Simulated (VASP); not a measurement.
A run of VASP 6.6.1:

File INCAR:

```
SYSTEM = CO2
PREC = Accurate ; ENCUT = 600
EDIFF = 1E-6 ; ISMEAR = -1
SIGMA = 0.02 ; LREAL = .FALSE.
LASPH = .TRUE. ; NELM = 80
ALGO = Normal ; ISIF = 3
LWAVE = .FALSE. ; LCHARG = .FALSE.
GGA = PS ; IBRION = 2
NSW = 80 ; EDIFFG = -0.005
```

The input KPOINTS:

```
Automatic mesh
0
G
  8 8 8
  0 0 0
```

Contents of POSCAR:

```
CO2
1.0
   -1.9820894979      1.9820894979      2.9921390120
    1.9820894979     -1.9820894979      2.9921390120
    1.9820894979      1.9820894979     -2.9921390120
C O
2 4
Direct
    0.0000000000      0.0000000000      0.0000000000
    0.7500000000      0.2500000000      0.5000000000
    0.3750000000      0.2893442444      0.4143442444
    0.7106557556      0.1250000000      0.0856557556
    0.8750000000      0.9606557556      0.5856557556
    0.0393442444      0.6250000000      0.9143442444
```

Potentials or basis: VASP PAW PBE potentials, release 64 (C, O).

Launch:

```sh
$ cat potpaw_PBE.64/C/POTCAR potpaw_PBE.64/O/POTCAR > POTCAR
$ mpirun -np 1 vasp_std > vasp.out
```

Hardware: 1 thread of Intel(R) Xeon(R) 6975P-C (Granite Rapids), with other jobs on the host.

How long does it take, and how much memory?

It took 2.3 min on 1 thread of Intel(R) Xeon(R) 6975P-C (Granite Rapids), on a shared host, peak memory 0.23 GiB. Counts: scf iterations 67, k points 59, ion steps 10.
